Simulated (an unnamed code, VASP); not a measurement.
## Two plane-wave programs on Al6H

File INCAR:

```
SYSTEM = Al6H
PREC = Accurate
ENCUT = 520
EDIFF = 1E-7
ISMEAR = 0
SIGMA = 0.1
LREAL = .FALSE.
LASPH = .TRUE.
NELM = 60
ALGO = Normal
ISIF = 2
LWAVE = .FALSE.
LCHARG = .TRUE.
LDIPOL = .TRUE.
IDIPOL = 3
DIPOL = 0.5 0.5 0.301
GGA = PE
LELF = .TRUE.
LVHAR = .TRUE.
LVACPOTAV = .TRUE.
NBANDS = 32
```

KPOINTS

```
regular mesh
0
G
  5 5 1
  0 0 0
```

POSCAR

```
Al6H
1.0
    5.7135165837      0.0000000000      0.0000000000
    0.0000000000      5.7135165837      0.0000000000
    0.0000000000      0.0000000000     22.1746954317
Al H
12 2
Direct
    0.2500000000      0.2500000000      0.1803857921
    0.2500000000      0.7500000000      0.1803857921
    0.7500000000      0.2500000000      0.1803857921
    0.7500000000      0.7500000000      0.1803857921
    0.0000000000      0.0000000000      0.2744050922
    0.0000000000      0.5000000000      0.2744050922
    0.5000000000      0.0000000000      0.2744050922
    0.5000000000      0.5000000000      0.2744050922
    0.2500000000      0.2500000000      0.3686497277
    0.2500000000      0.7500000000      0.3686497277
    0.7500000000      0.2500000000      0.3686497277
    0.7500000000      0.7500000000      0.3686497277
    0.2500000000      0.9343661658      0.4610974461
    0.2500000000      1.0656338342      0.4610974461
```

Input for the unnamed code:

```yaml
crystal:
  lattice:
    - [5.7135165837, 0.0, 0.0]
    - [0.0, 5.7135165837, 0.0]
    - [0.0, 0.0, 22.1746954317]
  atoms:
    - { symbol: Al, position: [0.25, 0.25, 0.1803857921] }
    - { symbol: Al, position: [0.25, 0.75, 0.1803857921] }
    - { symbol: Al, position: [0.75, 0.25, 0.1803857921] }
    - { symbol: Al, position: [0.75, 0.75, 0.1803857921] }
    - { symbol: Al, position: [0.0, 0.0, 0.2744050922] }
    - { symbol: Al, position: [0.0, 0.5, 0.2744050922] }
    - { symbol: Al, position: [0.5, 0.0, 0.2744050922] }
    - { symbol: Al, position: [0.5, 0.5, 0.2744050922] }
    - { symbol: Al, position: [0.25, 0.25, 0.3686497277] }
    - { symbol: Al, position: [0.25, 0.75, 0.3686497277] }
    - { symbol: Al, position: [0.75, 0.25, 0.3686497277] }
    - { symbol: Al, position: [0.75, 0.75, 0.3686497277] }
    - { symbol: H, position: [0.25, 0.9343661658, 0.4610974461] }
    - { symbol: H, position: [0.25, 1.0656338342, 0.4610974461] }
basis:
  ecutwfc: 420
kpoints:
  mp_grid: { grid: [5, 5, 1] }
hamiltonian:
  xc: pbe
  pseudopotentials: { kind: paw, paw: { folder: soft_1 } }
scf:
  occupations: { method: gaussian, width: 0.1 }
output:
  forces: true
  eigenvalues: true
efield:
  axis: 3
  dipole_correction: true
  ramp_width: 0.04
```

Alike in both runs: task single point; functional PBE; k mesh 5 × 5 × 1; occupations gaussian, width 0.1 eV; no spin polarisation.

```csv
,VASP,unnamed code
version,VASP 6.6.1,unnamed code
potentials or method,"VASP PAW PBE potentials, release 64 (Al, H)","scalar-relativistic, plane waves, PAW"
plane-wave cutoff (eV),520,420
valence electrons in the cell,38,38
```

The unnamed code gave:

| Item | Value |
| --- | --- |
| gap on the k mesh at the Fermi level (eV) | none |
| rms of the force components (eV/Å) | 0.207 |
| work function, face that differs most (eV) | 4.42 |

Estimate VASP's values.

gap on the k mesh at the Fermi level (eV): none; rms of the force components (eV/Å): 0.205; work function, face that differs most (eV): 4.43.

Atom by atom the forces differ by 0.006 eV/Å (rms over components). A gap of «none» marks a metal or a gap that the smearing closes.

Run times:

- unnamed code: 36 s of wall time on 1 thread of an Arm Neoverse N1, started by `dft run input.yaml --threads 1 --pin off --max-ram 3072MiB --backend cpu --events-out ev --progress --plain --runs-dir out`.

Each run was timed once on a host shared with other jobs, which can slow it. A time includes anything else that the run computed. The unnamed code was a development build.
